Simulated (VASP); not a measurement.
# SnO (P4/nmm) in VASP: a series of runs, part 2 of 2

VASP 6.6.1. The steps go on from the part before.

**3. Single point, BLYP+D3(BJ)**

This run uses another cell than the first one, of 18.04 Å³/atom.

The input, INCAR:

```
SYSTEM = SnO
PREC = Accurate
ENCUT = 520
EDIFF = 1E-7
ISMEAR = -1
SIGMA = 0.05
LREAL = .False.
LASPH = .True.
NELM = 80
ALGO = Normal
ISIF = 2
LWAVE = .False.
LCHARG = .False.
GGA = B5
ALDAX = 1.0
AGGAX = 1.0
AGGAC = 1.0
ALDAC = 0.0
IVDW = 12
VDW_S6 = 1.0
VDW_S8 = 2.6996
VDW_A1 = 0.4298
VDW_A2 = 4.2359
NBANDS = 28
```

The input, KPOINTS:

```
regular mesh
0
Gamma
  7 7 6
  0 0 0
```

The input, POSCAR:

```
SnO
1.0
    3.8731849246      0.0000000000      0.0000000000
    0.0000000000      3.8731849246      0.0000000000
    0.0000000000      0.0000000000      4.8108172940
Sn O
2 2
Direct
    0.5000000000      0.0000000000      0.7589931565
    0.0000000000      0.5000000000      0.2410068435
    0.0000000000      0.0000000000      0.0000000000
    0.5000000000      0.5000000000      0.0000000000
```

Potentials or basis: VASP PAW PBE potentials, release 64 (Sn_d, O).

Launch:

```console
$ cat potpaw_PBE.64/Sn_d/POTCAR potpaw_PBE.64/O/POTCAR > POTCAR
$ mpirun -np 1 vasp_std > vasp.out
```

OUTCAR:

```text
SYSTEM = SnO
   PREC = Accurate
   ENCUT = 520
   EDIFF = 1E-7
   ISMEAR = -1
   LREAL = .False.
   LASPH = .True.
   NELM = 80
   ISIF = 2
   GGA = B5
   IVDW = 12
 IVDW          = 12

 ion  position               nearest neighbor table
   1  0.500  0.000  0.759-   3 2.26   4 2.26   4 2.26   3 2.26   2 3.59   2 3.59   2 3.59   2 3.59
                             2 3.70   2 3.70   2 3.70   2 3.70
   2  0.000  0.500  0.241-   3 2.26   4 2.26   3 2.26   4 2.26   1 3.59   1 3.59   1 3.59   1 3.59
                             1 3.70   1 3.70   1 3.70   1 3.70
   3  0.000  0.000  0.000-   1 2.26   2 2.26   2 2.26   1 2.26
   4  0.500  0.500  0.000-   1 2.26   2 2.26   1 2.26   2 2.26

  LATTYP: Found a simple tetragonal cell.
 ALAT       =     3.8731849246
 C/A-ratio  =     1.2420830370

  Lattice vectors:

 A1 = (   3.8731849246,   0.0000000000,   0.0000000000)
 A2 = (   0.0000000000,   3.8731849246,   0.0000000000)
 A3 = (   0.0000000000,   0.0000000000,   4.8108172940)

Analysis of symmetry for initial positions (statically):
=====================================================================
 Subroutine PRICEL returns:
 Original cell was already a primitive cell.

 Routine SETGRP: Setting up the symmetry group for a
 simple tetragonal supercell.

 Subroutine GETGRP returns: Found 16 space group operations
 (whereof  8 operations were pure point group operations)
 out of a pool of 16 trial point group operations.

The static configuration has the point symmetry D_2d.
 The point group associated with its full space group is D_4h.

Analysis of symmetry for dynamics (positions and initial velocities):
=====================================================================
 Subroutine PRICEL returns:
 Original cell was already a primitive cell.

 Routine SETGRP: Setting up the symmetry group for a
 simple tetragonal supercell.

 Subroutine GETGRP returns: Found 16 space group operations
 (whereof  8 operations were pure point group operations)
 out of a pool of 16 trial point group operations.

The dynamic configuration has the point symmetry D_2d.
[... 126 lines left out ...]
  Fermi-wavevector in a.u.,A,eV,Ry     =   1.344755  2.541218 24.604300  1.808365
  Thomas-Fermi vector in A             =   2.472723
   LORBIT       =      0    0 simple, 1 ext, 2 COOP (PROOUT), +10 PAW based schemes
   GGA     = B5    functional components
   LHFCALC =     F    Hartree Fock is set to
   AEXX    =    0.0000 exact exchange contribution
   IVDW    =    12    specifies the selected vdW correction
   LEPSILON=     F    determine dielectric tensor
   LRPA    =     F    only Hartree local field effects (RPA)
 non-spin polarized calculation
  energy-cutoff  :      520.00
  volume of cell :       72.17
 maximum number of plane-waves:      1966
 NGX is ok and might be reduce to    30
   NGX = 15   NGY = 15   NGZ = 17

 number of electron      39.9999982 magnetization

 Free energy of the ion-electron system (eV)
  ---------------------------------------------------
  ext. energy  EPLUGINS =         0.00000000
  ---------------------------------------------------
  free energy    TOTEN  =       -21.00310174 eV

  energy without entropy =      -21.00305239  energy(sigma->0) =      -21.00307707

 E-fermi :   7.2705     XC(G=0):  -9.5707

 val. band max:        6.9725088118   @ k =   0.0000   0.0000   0.0000
 cond. band min:       7.5713125892   @ k =   0.4286   0.4286   0.0000
 fundamental gap:      0.5988037774
 Fermi energy:         7.2705129693

 k-point     1 :       0.0000    0.0000    0.0000
  band No.  band energies     occupation
      1     -14.6992      2.00000
      2     -14.3460      2.00000
      3     -14.3460      2.00000
      4     -14.3373      2.00000
      5     -14.3089      2.00000
      6     -14.3001      2.00000
[... 733 lines left out ...]
     27      16.1589      0.00000
     28      16.9518      0.00000

 [... further k-points ...]

------------------------ aborting loop because EDIFF is reached ----------------------------------------

 Edisp (eV)   -2.07913

 E8    (eV) :    -1.5254

  FORCE on cell =-STRESS in cart. coord.  units (eV):
  Direction    XX          YY          ZZ          XY          YZ          ZX
  --------------------------------------------------------------------------------------
  -------------------------------------------------------------------------------------
  Total       0.10162     0.10162     0.12181     0.00000    -0.00000     0.00000
  in kB       2.25606     2.25606     2.70410     0.00000    -0.00000     0.00000
  external pressure =        2.41 kB  Pullay stress =        0.00 kB

 VOLUME and BASIS-vectors are now :
 -----------------------------------------------------------------------------
  energy-cutoff  :      520.00
  volume of cell :       72.17
      direct lattice vectors                 reciprocal lattice vectors
     3.873184925  0.000000000  0.000000000     0.258185452  0.000000000  0.000000000
     0.000000000  3.873184925  0.000000000     0.000000000  0.258185452  0.000000000
     0.000000000  0.000000000  4.810817294     0.000000000  0.000000000  0.207864888

 POSITION                                       TOTAL-FORCE (eV/Angst)
 -----------------------------------------------------------------------------------
      1.93659      0.00000      3.65138         0.000000      0.000000     -0.094343
      0.00000      1.93659      1.15944         0.000000      0.000000      0.094343
      0.00000      0.00000      0.00000         0.000000     -0.000000      0.000000
      1.93659      1.93659      0.00000        -0.000000      0.000000      0.000000
 -----------------------------------------------------------------------------------
    total drift:                                0.000000      0.000000     -0.000000

  FREE ENERGIE OF THE ION-ELECTRON SYSTEM (eV)
  ---------------------------------------------------
  free  energy   TOTEN  =       -23.0822300832 eV

  energy  without entropy=      -23.0821807384  energy(sigma->0) =      -23.08220541
```

stdout:

```text
POSCAR found type information on POSCAR SnO
 POSCAR found :  2 types and       4 ions
 scaLAPACK will be used
 -----------------------------------------------------------------------------
|                                                                             |
|                                                                             |
|     You enforced a specific xc type in the INCAR file but a different       |
|     I HOPE YOU KNOW WHAT YOU ARE DOING!                                     |
|                                                                             |
 -----------------------------------------------------------------------------

 LDA part: xc-table for (Slater(with rela. corr.)+VWN5), standard interpolation
 POSCAR, INCAR and KPOINTS ok, starting setup
 FFT: planning ... GRIDC
 FFT: planning ... GRID_SOFT
 FFT: planning ... GRID
 WAVECAR not read
 entering main loop
```

Wall time 2.4 min (1 thread of Intel Xeon 8259CL, shared host); peak memory 0.22 GiB.

Results:

| Quantity | Value |
| --- | --- |
| Free energy | -23.0822 eV |
| Pressure | 0.2 GPa |
| Largest force | 0.094 eV/Å |
| Band gap on the k mesh | 0.60 eV (least direct gap 2.20 eV) |
| Dispersion energy per atom | -0.520 eV |

Forces in eV/Å, atoms in the order of the input:
```
Sn   0.000  0.000 -0.094
Sn   0.000  0.000  0.094
O    0.000  0.000  0.000
O    0.000  0.000  0.000
```

Caveat: semilocal functionals underestimate gaps, and a narrow one can read as zero; the PAW data sets were made with another functional, which shifts forces and pressure a little; spin-orbit coupling is left out, which moves the levels of the heavy elements. A k mesh can miss the band edges.

**4. Single point, BLYP+D4**

This run uses another cell than the first one, of 18.24 Å³/atom.

The input, INCAR:

```
SYSTEM = SnO
  AGGAC = 1.0
  AGGAX = 1.0
  ALDAC = 0.0
  ALDAX = 1.0
  ALGO = Normal
  EDIFF = 1E-6
  ENCUT = 520
  GGA = B5
  ISIF = 2
  ISMEAR = -1
  IVDW = 13
  LASPH = .TRUE.
  LCHARG = .FALSE.
  LREAL = .FALSE.
  LWAVE = .FALSE.
  NBANDS = 28
  NELM = 60
  PREC = Accurate
  SIGMA = 0.05
  VDW_A1 = 0.44488865
  VDW_A2 = 4.0933009
  VDW_S6 = 1.0
  VDW_S8 = 2.34076671
```

The input, KPOINTS:

```
k-points
0
G
  7 7 6
  0 0 0
```

The input, POSCAR:

```
SnO
1.0
    3.8781625711      0.0000000000      0.0000000000
    0.0000000000      3.8781625711      0.0000000000
    0.0000000000      0.0000000000      4.8504980431
Sn O
2 2
Direct
    0.5000000000      0.0000000000      0.7608238822
    0.0000000000      0.5000000000      0.2391761178
    0.0000000000      0.0000000000      0.0000000000
    0.5000000000      0.5000000000      0.0000000000
```

Potentials or basis: VASP PAW PBE potentials, release 64 (Sn_d, O).

Launch:

```console
$ cat potpaw_PBE.64/Sn_d/POTCAR potpaw_PBE.64/O/POTCAR > POTCAR
$ mpirun -np 1 vasp_std > vasp.out
```

OUTCAR:

```text
SYSTEM = SnO
   EDIFF = 1E-6
   ENCUT = 520
   GGA = B5
   ISIF = 2
   ISMEAR = -1
   IVDW = 13
   LASPH = .TRUE.
   LREAL = .FALSE.
   NELM = 60
   PREC = Accurate

 ion  position               nearest neighbor table
   1  0.500  0.000  0.761-   3 2.26   4 2.26   4 2.26   3 2.26   2 3.59   2 3.59   2 3.59   2 3.59
                             2 3.73   2 3.73   2 3.73   2 3.73
   2  0.000  0.500  0.239-   3 2.26   4 2.26   3 2.26   4 2.26   1 3.59   1 3.59   1 3.59   1 3.59
                             1 3.73   1 3.73   1 3.73   1 3.73
   3  0.000  0.000  0.000-   1 2.26   2 2.26   2 2.26   1 2.26
   4  0.500  0.500  0.000-   1 2.26   2 2.26   1 2.26   2 2.26

  LATTYP: Found a simple tetragonal cell.
 ALAT       =     3.8781625711
 C/A-ratio  =     1.2507206581

  Lattice vectors:

 A1 = (   3.8781625711,   0.0000000000,   0.0000000000)
 A2 = (   0.0000000000,   3.8781625711,   0.0000000000)
 A3 = (   0.0000000000,   0.0000000000,   4.8504980431)

Analysis of symmetry for initial positions (statically):
=====================================================================
 Subroutine PRICEL returns:
 Original cell was already a primitive cell.

[... 178 lines left out ...]
 cond. band min:       7.4950756615   @ k =   0.4286   0.4286   0.0000
 fundamental gap:      0.6537570113
 Fermi energy:         7.1666842066

 k-point     1 :       0.0000    0.0000    0.0000
  band No.  band energies     occupation
      1     -14.8063      2.00000
      2     -14.4576      2.00000
      3     -14.4576      2.00000
      4     -14.4510      2.00000
      5     -14.4219      2.00000
      6     -14.4124      2.00000
[... 733 lines left out ...]
     27      16.0212      0.00000
     28      16.8292      0.00000

 [... further k-points ...]

------------------------ aborting loop because EDIFF is reached ----------------------------------------

  DFT-D4 for vdW energy calculation

  Edisp (eV):   -1.98378

  FORCE on cell =-STRESS in cart. coord.  units (eV):
  Direction    XX          YY          ZZ          XY          YZ          ZX
  --------------------------------------------------------------------------------------
  -------------------------------------------------------------------------------------
  Total       0.10219     0.10219     0.11378     0.00000     0.00000     0.00000
  in kB       2.24431     2.24431     2.49885     0.00000     0.00000     0.00000
  external pressure =        2.33 kB  Pullay stress =        0.00 kB

 VOLUME and BASIS-vectors are now :
 -----------------------------------------------------------------------------
  energy-cutoff  :      520.00
  volume of cell :       72.95
      direct lattice vectors                 reciprocal lattice vectors
     3.878162571  0.000000000  0.000000000     0.257854069  0.000000000  0.000000000
     0.000000000  3.878162571  0.000000000     0.000000000  0.257854069  0.000000000
     0.000000000  0.000000000  4.850498043     0.000000000  0.000000000  0.206164396

 POSITION                                       TOTAL-FORCE (eV/Angst)
 -----------------------------------------------------------------------------------
      1.93908      0.00000      3.69037         0.000000     -0.000000     -0.094226
      0.00000      1.93908      1.16012        -0.000000     -0.000000      0.094226
      0.00000      0.00000      0.00000        -0.000000      0.000000      0.000000
      1.93908      1.93908      0.00000        -0.000000     -0.000000      0.000000
 -----------------------------------------------------------------------------------
    total drift:                                0.000000      0.000000      0.000000

  FREE ENERGIE OF THE ION-ELECTRON SYSTEM (eV)
  ---------------------------------------------------
  free  energy   TOTEN  =       -23.0090048151 eV

  energy  without entropy=      -23.0089742440  energy(sigma->0) =      -23.00898953
```

OSZICAR:

```text
N       E                     dE             d eps       ncg     rms          rms(c)
DAV:   1     0.420674759765E+03    0.42067E+03   -0.20064E+04  2352   0.217E+03
DAV:   2     0.387652968163E+02   -0.38191E+03   -0.36706E+03  2344   0.542E+02
DAV:   3    -0.226529619886E+02   -0.61418E+02   -0.60264E+02  2568   0.181E+02
DAV:   4    -0.255199427770E+02   -0.28670E+01   -0.28560E+01  2532   0.424E+01
DAV:   5    -0.255909853718E+02   -0.71043E-01   -0.71036E-01  2532   0.721E+00    0.128E+01
DAV:   6    -0.211070932996E+02    0.44839E+01   -0.21711E+01  3580   0.494E+01    0.539E+00
DAV:   7    -0.210521942421E+02    0.54899E-01   -0.26854E+00  2676   0.950E+00    0.252E+00
DAV:   8    -0.210325661709E+02    0.19628E-01   -0.33227E-01  2432   0.359E+00    0.838E-01
DAV:   9    -0.210245621891E+02    0.80040E-02   -0.51389E-02  3532   0.212E+00    0.263E-01
DAV:  10    -0.210259658822E+02   -0.14037E-02   -0.10659E-02  3188   0.947E-01    0.194E-01
DAV:  11    -0.210251869788E+02    0.77890E-03   -0.34285E-03  3388   0.512E-01    0.168E-02
DAV:  12    -0.210252256587E+02   -0.38680E-04   -0.38091E-04  2320   0.121E-01    0.197E-02
DAV:  13    -0.210252284071E+02   -0.27485E-05   -0.16283E-05  2664   0.303E-02    0.363E-03
DAV:  14    -0.210252282134E+02    0.19369E-06   -0.65880E-07  1628   0.857E-03
   1 F= -.23009005E+02 E0= -.23008990E+02  d E =-.305711E-04
```

stdout:

```text
POSCAR found type information on POSCAR SnO
 POSCAR found :  2 types and       4 ions
 scaLAPACK will be used
 -----------------------------------------------------------------------------
|                                                                             |
|                                                                             |
|     You enforced a specific xc type in the INCAR file but a different       |
|     I HOPE YOU KNOW WHAT YOU ARE DOING!                                     |
|                                                                             |
 -----------------------------------------------------------------------------

 LDA part: xc-table for (Slater(with rela. corr.)+VWN5), standard interpolation
 POSCAR, INCAR and KPOINTS ok, starting setup
 FFT: planning ... GRIDC
 FFT: planning ... GRID_SOFT
 FFT: planning ... GRID
 WAVECAR not read
 entering main loop
```

Run time: 2.1 min. Hardware: 1 thread of Intel Xeon 8259CL, shared host; peak memory 0.21 GiB.

Results:

```
Free energy                : -23.0090 eV
Pressure                   : 0.2 GPa
Largest force              : 0.094 eV/Å
Band gap on the k mesh     : 0.65 eV (least direct gap 2.19 eV)
Dispersion energy per atom : -0.496 eV
```

Forces in eV/Å, atoms in the order of the input:
```
Sn   0.000  0.000 -0.094
Sn   0.000  0.000  0.094
O    0.000  0.000  0.000
O    0.000  0.000  0.000
```

Levels at points of the mesh, in eV from the valence-band top:
| k point | band 16 | band 17 | band 18 | band 19 | band 20 | band 21 | band 22 | band 23 | band 24 | band 25 |
| --- | --- | --- | --- | --- | --- | --- | --- | --- | --- | --- |
| (0.00, 0.00, 0.00) | -5.69 | -3.05 | -2.80 | -2.80 | 0.00 | 2.21 | 4.63 | 4.70 | 4.70 | 5.81 |
| (0.00, 0.00, 0.50) | -3.13 | -3.12 | -2.82 | -2.82 | -1.81 | 1.86 | 3.08 | 3.08 | 3.72 | 7.98 |

Caveat: semilocal functionals underestimate gaps, and a narrow one can read as zero; the PAW data sets were made with another functional, which shifts forces and pressure a little; spin-orbit coupling is left out, which moves the levels of the heavy elements.

**5. Overview**

```csv
level,cell,smearing,gap on the mesh (eV),pressure (GPa),largest force (eV/Å)
PBE,"a = 3.814, b = 3.814, c = 4.887 Å, 4 atoms, atomic positions A",gaussian 0.01 eV,0.38,3.8,0.46
BLYP+D3(BJ),"a = 3.873, b = 3.873, c = 4.811 Å, 4 atoms, atomic positions B",fermi-dirac 0.05 eV,0.60,0.2,0.09
BLYP+D4,"a = 3.878, b = 3.878, c = 4.850 Å, 4 atoms, atomic positions C",fermi-dirac 0.05 eV,0.65,0.2,0.09
```

Alike in all rows: task single point; potentials or basis VASP PAW PBE potentials, release 64 (Sn_d, O); no spin polarisation; k mesh 7 × 7 × 6; cutoff (eV) 520.

Caveats: semilocal functionals underestimate gaps, and a narrow one can read as zero; spin-orbit coupling is left out, which moves the levels of the heavy elements; the PAW data sets were made with another functional, which shifts forces and pressure a little (at least some runs); the cell stands under pressure (at least some runs).

Absolute energies hang on the potentials; compare differences alone.
